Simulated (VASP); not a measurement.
# Si2W (P2_1/m) in VASP: single point with PBEsol

Aim: the single point of Si2W with PBEsol.

Program: VASP 6.6.1. These are calculated values, not measurements. Logs are shortened: lines on timing, memory, paths and dates and some standing lists are left out, and cuts for length are marked.

### Step 1. The cell of the first run

The structure is monoclinic, space group P2_1/m (No. 11). The conventional cell has a = 3.202 Å, b = 3.202 Å, c = 15.684 Å, α = 90.00°, β = 94.68°, γ = 90.00°. Si (site symmetry m) has 9 Si at 2.59 to 3.20 Å and 5 W at 2.61 Å within 3.4 Å. Si (site symmetry m) has 3 Si at 2.10 to 2.59 Å and 5 W at 2.61 to 2.91 Å within 3.0 Å. Si (site symmetry m) has 9 Si at 2.59 to 3.20 Å and 5 W at 2.61 Å within 3.4 Å. Si (site symmetry m) has 9 Si at 2.59 to 3.20 Å and 5 W at 2.61 Å within 3.4 Å. W (site symmetry m) has 11 Si at 2.61 to 3.24 Å and 4 W at 3.20 Å within 3.4 Å. W (site symmetry m) has 10 Si at 2.61 Å and 4 W at 3.20 Å within 3.4 Å.

### Step 2. Single point, PBEsol (the part above a cut slid along it)

Input file INCAR:

```
SYSTEM = Si2W
PREC     = Accurate       ! precision mode
ENCUT    = 520            ! plane-wave cutoff, eV
EDIFF    = 1E-7           ! SCF threshold, eV
ISMEAR   = 0              ! smearing method
SIGMA    = 0.15           ! smearing width, eV
LREAL    = .FALSE.        ! projectors in reciprocal space
LASPH    = .TRUE.         ! aspherical terms in the spheres
NELM     = 100            ! most SCF steps
ALGO     = Fast           ! electronic algorithm
ISIF     = 2              ! what is computed and relaxed
LWAVE    = .FALSE.        ! write WAVECAR
LCHARG   = .TRUE.         ! write CHGCAR
GGA      = PS             ! functional
LVHAR    = .TRUE.       
NBANDS   = 56             ! bands
KPAR     = 4
```

Input file KPOINTS:

```
regular mesh
0
G
  15 15 3
  0 0 0
```

Input file POSCAR:

```
Si2W
1.0
   -3.2024995638      0.0000000000      0.0000000000
    0.0000000000     -3.2024995638      0.0000000000
   -1.2809998255      0.0000000000     15.6314650473
Si W
8 4
Direct
    0.3831002111      0.5000000000      0.2922494723
    0.9831002111      1.0000000000      0.0422494723
    0.1831002111      0.5000000000      0.7922494723
    0.7831002111      1.0000000000      0.5422494723
    0.3168997889      0.5000000000      0.4577505277
    0.9168997889      1.0000000000      0.2077505277
    0.1168997889      0.5000000000      0.9577505277
    0.7168997889      1.0000000000      0.7077505277
   -0.3500000000      1.0000000000      0.8750000000
    0.2500000000      0.5000000000      0.6250000000
   -0.1500000000      0.0000000000      0.3750000000
    0.4500000000      0.5000000000      0.1250000000
```

Potentials or basis: VASP PAW PBE potentials, release 64 (Si, W_sv).

The run is started by

```
$ cat potpaw_PBE.64/Si/POTCAR potpaw_PBE.64/W_sv/POTCAR > POTCAR
$ mpirun -np 4 vasp_std > vasp.out
```

OUTCAR:

```text
SYSTEM = Si2W
   PREC = Accurate
   ENCUT = 520
   EDIFF = 1E-7
   ISMEAR = 0
   LREAL = .FALSE.
   LASPH = .TRUE.
   NELM = 100
   ISIF = 2
   GGA = PS

 ion  position               nearest neighbor table
   1  0.383  0.500  0.292-   5 2.59  11 2.61  11 2.61  11 2.61  11 2.61  12 2.61   6 2.62   6 2.62
                             6 2.62   6 2.62
   2  0.983  0.000  0.042-   7 2.10   7 2.10   6 2.59  12 2.61  12 2.61  12 2.61  12 2.61   9 2.91
                             9 3.24
   3  0.183  0.500  0.792-   7 2.59   9 2.61   9 2.61   9 2.61   9 2.61  10 2.61   8 2.62   8 2.62
                             8 2.62   8 2.62
   4  0.783  0.000  0.542-   8 2.59  10 2.61  10 2.61  10 2.61  10 2.61  11 2.61   5 2.62   5 2.62
                             5 2.62   5 2.62
   5  0.317  0.500  0.458-   1 2.59  11 2.61  11 2.61  11 2.61  11 2.61  10 2.61   4 2.62   4 2.62
                             4 2.62   4 2.62
   6  0.917  0.000  0.208-   2 2.59  12 2.61  12 2.61  12 2.61  12 2.61  11 2.61   1 2.62   1 2.62
                             1 2.62   1 2.62
   7  0.117  0.500  0.958-   2 2.10   2 2.10   3 2.59   9 2.61   9 2.61   9 2.61   9 2.61  12 2.91
                            12 3.24
   8  0.717  0.000  0.708-   4 2.59  10 2.61  10 2.61  10 2.61  10 2.61   9 2.61   3 2.62   3 2.62
                             3 2.62   3 2.62
   9  0.650  0.000  0.875-   3 2.61   7 2.61   3 2.61   7 2.61   3 2.61   3 2.61   7 2.61   7 2.61
                             8 2.61   2 2.91   2 3.24
  10  0.250  0.500  0.625-   4 2.61   8 2.61   4 2.61   8 2.61   4 2.61   4 2.61   8 2.61   8 2.61
                             5 2.61   3 2.61
  11  0.850  0.000  0.375-   1 2.61   5 2.61   1 2.61   5 2.61   1 2.61   1 2.61   5 2.61   5 2.61
                             4 2.61   6 2.61
  12  0.450  0.500  0.125-   6 2.61   6 2.61   2 2.61   2 2.61   2 2.61   2 2.61   6 2.61   6 2.61
                             1 2.61   7 2.91   7 3.24

  LATTYP: Found a simple monoclinic cell.
 ALAT       =     3.2024995638
 B/A-ratio  =     1.0000000000
 C/A-ratio  =     4.8973827857
 COS(beta)  =    -0.0816762784

  Lattice vectors:

 A1 = (  -3.2024995638,   0.0000000000,   0.0000000000)
 A2 = (   0.0000000000,   3.2024995638,   0.0000000000)
 A3 = (   1.2809998255,   0.0000000000, -15.6314650473)

Analysis of symmetry for initial positions (statically):
=====================================================================
 Subroutine PRICEL returns:
 Original cell was already a primitive cell.

 Routine SETGRP: Setting up the symmetry group for a
 simple monoclinic supercell.

 Subroutine GETGRP returns: Found  4 space group operations
 (whereof  2 operations were pure point group operations)
 out of a pool of  4 trial point group operations.

The static configuration has the point symmetry C_1h.
 The point group associated with its full space group is C_2h.

Analysis of symmetry for dynamics (positions and initial velocities):
=====================================================================
 Subroutine PRICEL returns:
 Original cell was already a primitive cell.

 Routine SETGRP: Setting up the symmetry group for a
 simple monoclinic supercell.

 Subroutine GETGRP returns: Found  4 space group operations
 (whereof  2 operations were pure point group operations)
 out of a pool of  4 trial point group operations.

The dynamic configuration has the point symmetry C_1h.
 The point group associated with its full space group is C_2h.

 Subroutine INISYM returns: Found  4 space group operations
 (whereof  2 operations are pure point group operations),
 and found     1 'primitive' translations

----------------------------------------------------------------------------------------

                                     Primitive cell

  volume of cell :     160.3164

  direct lattice vectors                    reciprocal lattice vectors
    -3.202499564  0.000000000  0.000000000    -0.312256092  0.000000000 -0.025589412
     0.000000000 -3.202499564  0.000000000     0.000000000 -0.312256092  0.000000000
    -1.280999825  0.000000000 15.631465047     0.000000000  0.000000000  0.063973530

  length of vectors
     3.202499564  3.202499564 15.683866235     0.313302865  0.312256092  0.063973530

  position of ions in fractional coordinates (direct lattice)
     0.383100211  0.500000000  0.292249472
     0.983100211  0.000000000  0.042249472
     0.183100211  0.500000000  0.792249472
     0.783100211  0.000000000  0.542249472
     0.316899789  0.500000000  0.457750528
     0.916899789  0.000000000  0.207750528
     0.116899789  0.500000000  0.957750528
     0.716899789  0.000000000  0.707750528
     0.650000000  0.000000000  0.875000000
     0.250000000  0.500000000  0.625000000
     0.850000000  0.000000000  0.375000000
     0.450000000  0.500000000  0.125000000

  ion indices of the primitive-cell ions
   primitive index   ion index
                 1           1
                 2           2
                 3           3
                 4           4
                 5           5
                 6           6
                 7           7
                 8           8
                 9           9
                10          10
                11          11
                12          12

----------------------------------------------------------------------------------------

 KPOINTS: regular mesh

Automatic generation of k-mesh.
 Grid dimensions read from file:
 generate k-points for:   15   15    3

 Generating k-lattice:

  Cartesian coordinates                     Fractional coordinates (reciprocal lattice)
    -0.020817073  0.000000000 -0.001705961     0.066666667  0.000000000  0.000000000
     0.000000000 -0.020817073  0.000000000     0.000000000  0.066666667  0.000000000
     0.000000000  0.000000000  0.021324510     0.000000000  0.000000000  0.333333333

  Length of vectors
     0.020886858  0.020817073  0.021324510

  Shift w.r.t. Gamma in fractional coordinates (k-lattice)
     0.000000000  0.000000000  0.000000000

 Subroutine IBZKPT returns following result:
 ===========================================

 Found    184 irreducible k-points:

 Following reciprocal coordinates:
            Coordinates               Weight
  0.000000  0.000000  0.000000      1.000000
  0.066667  0.000000 -0.000000      2.000000
  0.133333  0.000000  0.000000      2.000000
  0.200000  0.000000  0.000000      2.000000
  0.266667  0.000000  0.000000      2.000000
  0.333333  0.000000  0.000000      2.000000
[... 16 lines left out ...]
  0.400000  0.133333  0.000000      4.000000
  0.466667  0.133333  0.000000      4.000000
 [... further k-points ...]
   k-points           NKPTS =    184   k-points in BZ     NKDIM =    184   number of bands    NBANDS=     56
   number of dos      NEDOS =    301   number of ions     NIONS =     12
   total plane-waves  NPLWV =  69120
   dimension x,y,z NGX =    24 NGY =   24 NGZ =  120
   dimension x,y,z NGXF=    48 NGYF=   48 NGZF=  240
   ions per type =               8   4
   NGX,Y,Z   is equivalent  to a cutoff of  12.46, 12.46, 12.72 a.u.
   NGXF,Y,Z  is equivalent  to a cutoff of  24.92, 24.92, 25.44 a.u.
 SYSTEM =  Si2W
   PREC   = accura    normal or accurate (medium, high low for compatibility)
   ISTART =      0    job   : 0-new  1-cont  2-samecut
   ICHARG =      2    charge: 1-file 2-atom 10-const
   ISPIN  =      1    spin polarized calculation?
   LNONCOLLINEAR =      F non collinear calculations
   LSORBIT =      F    spin-orbit coupling
   LASPH  =      T    aspherical Exc in radial PAW
   ENCUT  =  520.0 eV  38.22 Ry    6.18 a.u.   5.95  5.95 29.16*2*pi/ulx,y,z
   NELM   =    100;   NELMIN=  2; NELMDL= -5     # of ELM steps
   EDIFF  = 0.1E-06   stopping-criterion for ELM
   LREAL  =      F    real-space projection
   EDIFFG = 0.1E-05   stopping-criterion for IOM
   NSW    =      0    number of steps for IOM
   IBRION =     -1    ionic relax: 0-MD 1-quasi-New 2-CG
   NFREE  =      0    steps in history (QN), initial steepest desc. (CG)
   ISIF   =      2    stress and relaxation
   ISYM   =      2    0-nonsym 1-usesym 2-fastsym
   POTIM  = 0.5000    time-step for ionic-motion
   TEBEG  =    0.0;   TEEND  =   0.0 temperature during run
   PSTRESS=    0.0 pullay stress
   NELECT =      88.0000    total number of electrons
   NUPDOWN=      -1.0000    fix difference up-down
   EMIN   =  10.00;   EMAX   =-10.00  energy-range for DOS
   EFERMI =   0.00;   METHOD = LEGACY
   ISMEAR =     0;   SIGMA  =   0.15  broadening in eV -4-tet -1-fermi 0-gaus
   EFERMI_NEDOS =   21; number of points for ismear=-14 and -15
   IALGO  =     68    algorithm
   IMIX   =      4    mixing-type and parameters
     AMIX     =   0.40;   BMIX     =  1.00
     AMIX_MAG =   1.60;   BMIX_MAG =  1.00
  volume/ion in A,a.u.               =      13.36        90.16
  Fermi-wavevector in a.u.,A,eV,Ry     =   1.340427  2.533039 24.446187  1.796744
  Thomas-Fermi vector in A             =   2.468741
   LORBIT       =      0    0 simple, 1 ext, 2 COOP (PROOUT), +10 PAW based schemes
   GGA     = PS    functional components
   LHFCALC =     F    Hartree Fock is set to
   AEXX    =    0.0000 exact exchange contribution
   IVDW    =     0    specifies the selected vdW correction
   LEPSILON=     F    determine dielectric tensor
   LRPA    =     F    only Hartree local field effects (RPA)
 non-spin polarized calculation
 RMM-DIIS sequential band-by-band and
 Gauss-broadening in eV      SIGMA  =   0.15
  energy-cutoff  :      520.00
  volume of cell :      160.32
 maximum number of plane-waves:      4361
   NGX = 11   NGY = 11   NGZ = 59

 number of electron      88.0000001 magnetization

 Free energy of the ion-electron system (eV)
  ---------------------------------------------------
  ext. energy  EPLUGINS =         0.00000000
  ---------------------------------------------------
  free energy    TOTEN  =      -103.31715964 eV

  energy without entropy =     -103.28332186  energy(sigma->0) =     -103.30024075

 E-fermi :  11.8093     XC(G=0): -12.6347

 val. band max:       11.8067354381   @ k =   0.4000   0.0000   0.3333
 cond. band min:      11.8101800620   @ k =   0.3333   0.0000   0.3333
 fundamental gap:      0.0034446239
 Fermi energy:        11.8092616833

 k-point     1 :       0.0000    0.0000    0.0000
  band No.  band energies     occupation
      1     -61.8728      2.00000
      2     -61.8727      2.00000
      3     -61.8270      2.00000
      4     -61.8270      2.00000
      5     -26.1891      2.00000
      6     -26.1815      2.00000
[... 48 lines left out ...]
     55      15.1076      0.00000
     56      15.1403      0.00000

 k-point     2 :       0.0667    0.0000   -0.0000
  band No.  band energies     occupation
      1     -61.8724      2.00000
      2     -61.8723      2.00000
      3     -61.8267      2.00000
      4     -61.8266      2.00000
      5     -26.1899      2.00000
      6     -26.1827      2.00000
[... 48 lines left out ...]
     55      15.0865      0.00000
     56      15.5580      0.00000
[... 1237 lines left out ...]
     55      15.4786      0.00000
     56      15.6888      0.00000

 k-point    24 :       0.4667    0.1333    0.0000
  band No.  band energies     occupation
      1     -61.8636      2.00000
      2     -61.8635      2.00000
      3     -61.8178      2.00000
      4     -61.8178      2.00000
      5     -26.3123      2.00000
      6     -26.3106      2.00000
[... 48 lines left out ...]
     55      15.3710      0.00000
     56      15.6266      0.00000

 [... further k-points ...]

------------------------ aborting loop because EDIFF is reached ----------------------------------------

  FORCE on cell =-STRESS in cart. coord.  units (eV):
  Direction    XX          YY          ZZ          XY          YZ          ZX
  --------------------------------------------------------------------------------------
  -------------------------------------------------------------------------------------
  Total        0.3063157      9.1611330      7.9118499      0.0000000      0.0000000      6.1583975
  in kB        3.0612721     91.5549705     79.0698252      0.0000000      0.0000000     61.5460882
  external PRESSURE =      57.8953559 kB  Pullay stress =       0.0000000 kB

 VOLUME and BASIS-vectors are now :
 -----------------------------------------------------------------------------
  energy-cutoff  :      520.00
  volume of cell :      160.32
      direct lattice vectors                 reciprocal lattice vectors
    -3.202499564  0.000000000  0.000000000    -0.312256092  0.000000000 -0.025589412
     0.000000000 -3.202499564  0.000000000     0.000000000 -0.312256092  0.000000000
    -1.280999825  0.000000000 15.631465047     0.000000000  0.000000000  0.063973530

 POSITION                                       TOTAL-FORCE (eV/Angst)
 -----------------------------------------------------------------------------------
     -1.60125     -1.60125      4.56829        -0.002669      0.000000     -0.346723
     -3.20250      0.00000      0.66042         1.391821      0.000000      4.326691
     -1.60125     -1.60125     12.38402        -0.011597      0.000000     -0.004188
     -3.20250      0.00000      8.47615         0.009970      0.000000     -0.068232
     -1.60125     -1.60125      7.15531        -0.009970      0.000000      0.068232
     -3.20250      0.00000      3.24745         0.011597      0.000000      0.004188
     -1.60125     -1.60125     14.97104        -1.391821      0.000000     -4.326691
     -3.20250      0.00000     11.06318         0.002669      0.000000      0.346723
     -3.20250      0.00000     13.67753        -1.292242      0.000000     -0.813406
     -1.60125     -1.60125      9.76967         0.057636      0.000000     -0.021360
     -3.20250      0.00000      5.86180        -0.057636      0.000000      0.021360
     -1.60125     -1.60125      1.95393         1.292242      0.000000      0.813406
 -----------------------------------------------------------------------------------
    total drift:                                0.000003     -0.000000     -0.000002

  FREE ENERGIE OF THE ION-ELECTRON SYSTEM (eV)
  ---------------------------------------------------
  free  energy   TOTEN  =      -103.3171596371 eV

  energy  without entropy=     -103.2833218561  energy(sigma->0) =     -103.30024075
```

Run time: 20 min. Hardware: 4 MPI ranks of Oxide Virtual Turin-like, shared host; peak memory 1.1 GiB.

What came out:

| Item | Value |
| --- | --- |
| Free energy | -103.3172 eV |
| Pressure | 5.8 GPa |
| Largest force | 4.545 eV/Å |
| Band gap on the k mesh | zero (bands 44 and 45 overlap by 0.98 eV) |

Forces in eV/Å, atoms in the order of the input:
```
Si  -0.003  0.000 -0.347
Si   1.392  0.000  4.327
Si  -0.012  0.000 -0.004
Si   0.010  0.000 -0.068
Si  -0.010  0.000  0.068
Si   0.012  0.000  0.004
Si  -1.392  0.000 -4.327
Si   0.003  0.000  0.347
W   -1.292  0.000 -0.813
W    0.058  0.000 -0.021
W   -0.058  0.000  0.021
W    1.292  0.000  0.813
```

Caveat: the cell differs from its parent crystal (the part above a cut slid along it); the stress differs along the axes, from 0 to 9 GPa; the PAW data sets were made with another functional, which shifts forces and pressure a little; spin-orbit coupling is left out, which moves the levels of the heavy elements.
